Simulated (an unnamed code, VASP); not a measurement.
## PbSe in VASP and in the unnamed code

Contents of POSCAR:

```
PbSe
1.0
    2.2108722822     -6.2933414560      0.0000000000
    2.2108722822      6.2933414560      0.0000000000
    0.0000000000      0.0000000000      4.5661421733
Pb Se
2 2
Direct
    0.6317607300      0.3682392700      0.7500000000
    0.3682392700      0.6317607300      0.2500000000
    0.8612899600      0.1387100400      0.7500000000
    0.1387100400      0.8612899600      0.2500000000
```

The input INCAR.step1:

```
  ALGO = Normal
  EDIFF = 1E-4
  ENCUT = 520
  GGA = PE
  ISMEAR = 0
  LASPH = True
  LCHARG = False
  LREAL = False
  LWAVE = True
  NBANDS = 28
  NELM = 60
  PREC = Accurate
  SIGMA = 0.01
```

The input INCAR.step2:

```
  ALGO = Normal
  EDIFF = 1E-6
  ENCUT = 520
  ISIF = 2
  ISMEAR = 0
  ISTART = 1
  LASPH = True
  LCHARG = True
  LELF = True
  LMIXTAU = True
  LREAL = False
  LVHAR = True
  LWAVE = False
  METAGGA = R2SCAN
  NBANDS = 28
  NELM = 60
  PREC = Accurate
  SIGMA = 0.01
```

KPOINTS

```
k-points
0
Gamma
  6 6 4
```

Input for the unnamed code:

```yaml
crystal:
  lattice:
    - [2.2108722821740217, -6.2933414560087595, 0.0]
    - [2.2108722821740217, 6.2933414560087595, 0.0]
    - [0.0, 0.0, 4.566142173323581]
  atoms:
    - { symbol: Pb, position: [0.63176073, 0.36823927, 0.75] }
    - { symbol: Pb, position: [0.36823927, 0.63176073, 0.25] }
    - { symbol: Se, position: [0.86128996, 0.13871004, 0.75] }
    - { symbol: Se, position: [0.13871004, 0.86128996, 0.25] }
basis:
  ecutwfc: 530.622031796766
kpoints:
  mp_grid:
    grid: [6, 6, 4]
hamiltonian:
  xc: r2scan
scf:
  convergence:
    dr2_threshold: 1.0e-10
  occupations:
    method: fixed
output:
  stress: true
```

Alike in both runs: task single point; functional r2SCAN; k mesh 6 × 6 × 4; no spin polarisation.

|  | VASP | unnamed code |
| --- | --- | --- |
| version | VASP 6.6.1 | unnamed code |
| potentials or method | VASP PAW PBE potentials, release 64 (Pb_d, Se), cutoff 520 eV | plane waves, PAW |
| occupations | gaussian, width 0.01 eV | fixed |
| valence electrons in the cell | 40 | 60 |

|  | VASP | unnamed code | unnamed code less VASP |
| --- | --- | --- | --- |
| pressure (GPa) | -3.3 | -3.3 | -0.01 |

VASP's potentials were made for PBE, not for r2SCAN. VASP's potentials hold 40 valence electrons a cell and the unnamed code's 60, so a difference there can come from the potentials and not from the codes.

Spin-orbit coupling is off throughout.
